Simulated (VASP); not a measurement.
# N2 in VASP: single point with PBE

Aim: the single point of N2 with PBE.

Program: VASP 6.6.1. These are calculated values, not measurements. Logs are shortened: lines on timing, memory, paths and dates and some standing lists are left out, and cuts for length are marked.

## (1) The cell of the first run

The cell holds a molecule in a box, 2 atoms: a = 12.000 Å, b = 12.600 Å, c = 13.200 Å, α = 90.00°, β = 90.00°, γ = 90.00°.

## (2) Single point, PBE

Input file INCAR:

```
SYSTEM = N
  PREC = Accurate
  ENCUT = 520
  EDIFF = 1E-6
  ISMEAR = 0
  SIGMA = 0.05
  LREAL = .FALSE.
  LASPH = .TRUE.
  NELM = 120
  ALGO = Normal
  ISIF = 2
  LWAVE = .FALSE.
  LCHARG = .TRUE.
  GGA = PE
  LELF = .TRUE.
  LVHAR = .TRUE.
  NBANDS = 12
  GGA_COMPAT = .FALSE.
  NELMDL = -8
```

Input file KPOINTS:

```
regular mesh
0
G
  1 1 1
  0 0 0
```

Input file POSCAR:

```
N
1.0
   12.0000000000      0.0000000000      0.0000000000
    0.0000000000     12.6000000000      0.0000000000
    0.0000000000      0.0000000000     13.2000000000
N
2
Direct
    0.5000000000      0.5000000000      0.5417478127
    0.5000000000      0.5000000000      0.4582521873
```

Potentials or basis: VASP PAW PBE potentials, release 64 (N).

Launch:

```bash
$ cat potpaw_PBE.64/N/POTCAR > POTCAR
$ mpirun -np 1 vasp_gam > vasp.out
```

OUTCAR:

```text
SYSTEM = N
   PREC = Accurate
   ENCUT = 520
   EDIFF = 1E-6
   ISMEAR = 0
   LREAL = .FALSE.
   LASPH = .TRUE.
   NELM = 120
   ISIF = 2
   GGA = PE
   NELMDL = -8

 ion  position               nearest neighbor table
   1  0.500  0.500  0.542-   2 1.10
   2  0.500  0.500  0.458-   1 1.10

  LATTYP: Found a simple orthorhombic cell.
 ALAT       =    12.0000000000
 B/A-ratio  =     1.0500000000
 C/A-ratio  =     1.1000000000

  Lattice vectors:

 A1 = (  12.0000000000,   0.0000000000,   0.0000000000)
 A2 = (   0.0000000000,  12.6000000000,   0.0000000000)
 A3 = (   0.0000000000,   0.0000000000,  13.2000000000)

Analysis of symmetry for initial positions (statically):
=====================================================================
 Subroutine PRICEL returns:
 Original cell was already a primitive cell.

 Routine SETGRP: Setting up the symmetry group for a
 simple orthorhombic supercell.

 Subroutine GETGRP returns: Found  8 space group operations
 (whereof  8 operations were pure point group operations)
 out of a pool of  8 trial point group operations.

The static configuration has the point symmetry D_2h.

Analysis of symmetry for dynamics (positions and initial velocities):
=====================================================================
 Subroutine PRICEL returns:
 Original cell was already a primitive cell.

 Routine SETGRP: Setting up the symmetry group for a
 simple orthorhombic supercell.

 Subroutine GETGRP returns: Found  8 space group operations
 (whereof  8 operations were pure point group operations)
 out of a pool of  8 trial point group operations.

The dynamic configuration has the point symmetry D_2h.

 Subroutine INISYM returns: Found  8 space group operations
 (whereof  8 operations are pure point group operations),
 and found     1 'primitive' translations

----------------------------------------------------------------------------------------

                                     Primitive cell

  volume of cell :    1995.8400

  direct lattice vectors                    reciprocal lattice vectors
    12.000000000  0.000000000  0.000000000     0.083333333  0.000000000  0.000000000
     0.000000000 12.600000000  0.000000000     0.000000000  0.079365079  0.000000000
[... 57 lines left out ...]
   LSORBIT =      F    spin-orbit coupling
   LASPH  =      T    aspherical Exc in radial PAW
   ENCUT  =  520.0 eV  38.22 Ry    6.18 a.u.  22.31 23.43 24.54*2*pi/ulx,y,z
   NELM   =    120;   NELMIN=  2; NELMDL= -8     # of ELM steps
   EDIFF  = 0.1E-05   stopping-criterion for ELM
   LREAL  =      F    real-space projection
   EDIFFG = 0.1E-04   stopping-criterion for IOM
   NSW    =      0    number of steps for IOM
   IBRION =     -1    ionic relax: 0-MD 1-quasi-New 2-CG
   NFREE  =      0    steps in history (QN), initial steepest desc. (CG)
   ISIF   =      2    stress and relaxation
   ISYM   =      2    0-nonsym 1-usesym 2-fastsym
   POTIM  = 0.5000    time-step for ionic-motion
   TEBEG  =    0.0;   TEEND  =   0.0 temperature during run
   PSTRESS=    0.0 pullay stress
   NELECT =      10.0000    total number of electrons
   NUPDOWN=      -1.0000    fix difference up-down
   EMIN   =  10.00;   EMAX   =-10.00  energy-range for DOS
   EFERMI =   0.00;   METHOD = LEGACY
   ISMEAR =     0;   SIGMA  =   0.05  broadening in eV -4-tet -1-fermi 0-gaus
   EFERMI_NEDOS =   21; number of points for ismear=-14 and -15
   IALGO  =     38    algorithm
   IMIX   =      4    mixing-type and parameters
     AMIX     =   0.40;   BMIX     =  1.00
     AMIX_MAG =   1.60;   BMIX_MAG =  1.00
  volume/ion in A,a.u.               =     997.92      6734.30
  Fermi-wavevector in a.u.,A,eV,Ry     =   0.280134  0.529377  1.067720  0.078475
  Thomas-Fermi vector in A             =   1.128592
   LORBIT       =      0    0 simple, 1 ext, 2 COOP (PROOUT), +10 PAW based schemes
   GGA     = PE    functional components
   LHFCALC =     F    Hartree Fock is set to
   AEXX    =    0.0000 exact exchange contribution
   IVDW    =     0    specifies the selected vdW correction
   LEPSILON=     F    determine dielectric tensor
   LRPA    =     F    only Hartree local field effects (RPA)
 non-spin polarized calculation
 Gauss-broadening in eV      SIGMA  =   0.05
  energy-cutoff  :      520.00
  volume of cell :     1995.84
 maximum number of plane-waves:     26892
 NGX is ok and might be reduce to    90

 number of electron      10.0000000 magnetization

 number of electron       9.9999999 magnetization

 Free energy of the ion-electron system (eV)
  ---------------------------------------------------
  ext. energy  EPLUGINS =         0.00000000
  ---------------------------------------------------
  free energy    TOTEN  =       -16.64246623 eV

  energy without entropy =      -16.64246623  energy(sigma->0) =      -16.64246623

 E-fermi :  -9.8316     XC(G=0):  -0.3242

 val. band max:      -10.1468348808   @ k =   0.0000   0.0000   0.0000
 cond. band min:      -1.9477604950   @ k =   0.0000   0.0000   0.0000
 fundamental gap:      8.1990743858
 Fermi energy:        -9.8315512327

 k-point     1 :       0.0000    0.0000    0.0000
  band No.  band energies     occupation
      1     -28.3013      2.00000
      2     -13.4132      2.00000
      3     -11.5687      2.00000
      4     -11.5687      2.00000
      5     -10.1468      2.00000
      6      -1.9478      0.00000
      7      -1.9477      0.00000
      8      -0.1569      0.00000
      9       0.6592      0.00000
     10       0.6881      0.00000
     11       0.7291      0.00000
     12       0.9018      0.00000

------------------------ aborting loop because EDIFF is reached ----------------------------------------

  FORCE on cell =-STRESS in cart. coord.  units (eV):
  Direction    XX          YY          ZZ          XY          YZ          ZX
  --------------------------------------------------------------------------------------
  -------------------------------------------------------------------------------------
  Total       -0.0570431     -0.0563198      1.8323222     -0.0000000      0.0000000      0.0000000
  in kB       -0.0457918     -0.0452112      1.4709120     -0.0000000      0.0000000      0.0000000
  external PRESSURE =       0.4599697 kB  Pullay stress =       0.0000000 kB

 VOLUME and BASIS-vectors are now :
 -----------------------------------------------------------------------------
  energy-cutoff  :      520.00
  volume of cell :     1995.84
      direct lattice vectors                 reciprocal lattice vectors
    12.000000000  0.000000000  0.000000000     0.083333333  0.000000000  0.000000000
     0.000000000 12.600000000  0.000000000     0.000000000  0.079365079  0.000000000
     0.000000000  0.000000000 13.200000000     0.000000000  0.000000000  0.075757576

 POSITION                                       TOTAL-FORCE (eV/Angst)
 -----------------------------------------------------------------------------------
      6.00000      6.30000      7.15107         0.000000      0.000000      1.740479
      6.00000      6.30000      6.04893         0.000000      0.000000     -1.740479
 -----------------------------------------------------------------------------------
    total drift:                                0.000000      0.000000      0.000000

  FREE ENERGIE OF THE ION-ELECTRON SYSTEM (eV)
  ---------------------------------------------------
  free  energy   TOTEN  =       -16.6424662315 eV

  energy  without entropy=      -16.6424662315  energy(sigma->0) =      -16.64246623
```

Wall time 2.5 min (1 thread of Intel Xeon 8481C, shared host); peak memory 1.2 GiB.

Results:

- Free energy: -16.6425 eV
- Largest force: 1.740 eV/Å
- Gap between the frontier levels: 8.20 eV

Forces in eV/Å, atoms in the order of the input:
```
N    0.000  0.000  1.740
N    0.000  0.000 -1.740
```

Caveat: the standard files for N, O and F lose accuracy on very short bonds.
